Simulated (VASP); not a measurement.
Here is a VASP 6.6.1 calculation.

INCAR

```
ALGO = Normal
EDIFF = 1E-8
ENCUT = 520
GGA = CA
ISIF = 2
ISMEAR = -1
LASPH = True
LCHARG = False
LEFG = True
LREAL = Auto
LWAVE = False
NBANDS = 142
NELECT = 216.0
NELM = 100
PREC = Accurate
SIGMA = 0.01
```

KPOINTS

```
k-points
0
Gamma
  3 3 3
```

File POSCAR:

```
Si27C26N
1.0
    0.0000000000      6.5370000000      6.5370000000
    6.5370000000      0.0000000000      6.5370000000
    6.5370000000      6.5370000000      0.0000000000
Si N C
27 1 26
Direct
    0.0000000000      0.0000000000      0.0000000000
    0.0000000000      0.0000000000      0.3333333333
    0.0000000000      0.0000000000      0.6666666667
    0.0000000000      0.3333333333      0.0000000000
    0.0000000000      0.3333333333      0.3333333333
    0.0000000000      0.3333333333      0.6666666667
    0.0000000000      0.6666666667      0.0000000000
    0.0000000000      0.6666666667      0.3333333333
    0.0000000000      0.6666666667      0.6666666667
    0.3333333333      0.0000000000      0.0000000000
    0.3333333333      0.0000000000      0.3333333333
    0.3333333333      0.0000000000      0.6666666667
    0.3333333333      0.3333333333      0.0000000000
    0.3333333333      0.3333333333      0.3333333333
    0.3333333333      0.3333333333      0.6666666667
    0.3333333333      0.6666666667      0.0000000000
    0.3333333333      0.6666666667      0.3333333333
    0.3333333333      0.6666666667      0.6666666667
    0.6666666667      0.0000000000      0.0000000000
    0.6666666667      0.0000000000      0.3333333333
    0.6666666667      0.0000000000      0.6666666667
    0.6666666667      0.3333333333      0.0000000000
    0.6666666667      0.3333333333      0.3333333333
    0.6666666667      0.3333333333      0.6666666667
    0.6666666667      0.6666666667      0.0000000000
    0.6666666667      0.6666666667      0.3333333333
    0.6666666667      0.6666666667      0.6666666667
    0.0833333333      0.0833333333      0.0833333333
    0.0833333333      0.0833333333      0.4166666667
    0.0833333333      0.0833333333      0.7500000000
    0.0833333333      0.4166666667      0.0833333333
    0.0833333333      0.4166666667      0.4166666667
    0.0833333333      0.4166666667      0.7500000000
    0.0833333333      0.7500000000      0.0833333333
    0.0833333333      0.7500000000      0.4166666667
    0.0833333333      0.7500000000      0.7500000000
    0.4166666667      0.0833333333      0.0833333333
    0.4166666667      0.0833333333      0.4166666667
    0.4166666667      0.0833333333      0.7500000000
    0.4166666667      0.4166666667      0.0833333333
    0.4166666667      0.4166666667      0.4166666667
    0.4166666667      0.4166666667      0.7500000000
    0.4166666667      0.7500000000      0.0833333333
    0.4166666667      0.7500000000      0.4166666667
    0.4166666667      0.7500000000      0.7500000000
    0.7500000000      0.0833333333      0.0833333333
    0.7500000000      0.0833333333      0.4166666667
    0.7500000000      0.0833333333      0.7500000000
    0.7500000000      0.4166666667      0.0833333333
    0.7500000000      0.4166666667      0.4166666667
    0.7500000000      0.4166666667      0.7500000000
    0.7500000000      0.7500000000      0.0833333333
    0.7500000000      0.7500000000      0.4166666667
    0.7500000000      0.7500000000      0.7500000000
```

Potentials or basis: VASP PAW LDA potentials, release 64 (Si, N, C).

Launch:

```bash
$ cat potpaw_LDA.64/Si/POTCAR potpaw_LDA.64/N/POTCAR potpaw_LDA.64/C/POTCAR > POTCAR
$ mpirun -np 1 vasp_std > vasp.out
```

Question: Predict the largest force.

Answer: 1.066 eV/Å.

Electric field gradients, principal values (V/Å²):
```
 atom    least   middle  greatest (by size)
 1 Si  -27.045  -27.045              54.089
 2 Si  -27.045  -27.045              54.089
 3 Si    1.022    3.311              -4.333
 4 Si  -27.045  -27.045              54.089
 5 Si    0.313    2.352              -2.664
 6 Si    0.313    2.352              -2.664
 7 Si    1.022    3.311              -4.333
 8 Si    0.313    2.352              -2.664
 9 Si    1.022    3.311              -4.333
10 Si  -27.045  -27.045              54.089
11 Si    0.313    2.352              -2.664
12 Si    0.313    2.352              -2.664
13 Si    0.313    2.352              -2.664
14 Si    0.000    0.000               0.000
15 Si    0.313    2.352              -2.664
16 Si    0.313    2.352              -2.664
17 Si    0.313    2.352              -2.664
18 Si   -0.278   -0.278               0.556
19 Si    1.022    3.311              -4.333
20 Si    0.313    2.352              -2.664
21 Si    1.022    3.311              -4.333
22 Si    0.313    2.352              -2.664
23 Si    0.313    2.352              -2.664
24 Si   -0.278   -0.278               0.556
25 Si    1.022    3.311              -4.333
26 Si   -0.278   -0.278               0.556
27 Si   -0.278   -0.278               0.556
 28 N    0.000    0.000               0.000
 29 C   -2.175   -3.103               5.279
 30 C   -2.175   -3.103               5.278
 31 C   -2.175   -3.103               5.279
 32 C    0.491    0.492              -0.984
 33 C   -2.175   -3.102               5.278
 34 C   -2.175   -3.103               5.278
 35 C   -2.175   -3.102               5.278
 36 C    0.464    0.465              -0.929
 37 C   -2.175   -3.103               5.279
 38 C    0.491    0.492              -0.984
 39 C   -2.175   -3.102               5.278
 40 C    0.491    0.492              -0.984
 41 C    0.492    0.492              -0.983
 42 C    0.175    0.187              -0.362
 43 C   -2.175   -3.102               5.278
 44 C    0.175    0.187              -0.362
 45 C    0.174    0.188              -0.362
 46 C   -2.175   -3.103               5.278
 47 C   -2.175   -3.102               5.278
 48 C    0.464    0.465              -0.929
 49 C   -2.175   -3.102               5.278
 50 C    0.175    0.187              -0.362
 51 C    0.174    0.188              -0.362
 52 C    0.464    0.465              -0.929
 53 C    0.174    0.188              -0.362
 54 C    0.464    0.464              -0.927
```

Caveat: the cell carries a net charge on a neutralising background, which shifts energy and pressure; without QUAD_EFG the Cq values of the log hold for a quadrupole moment of 1 mb, not for the nuclei.

Run time: the VASP run behind this (54 atoms in its input) took 18 min (wall time) on one MPI rank of AMD EPYC (Zen 3). The host was shared, so the time is rough.
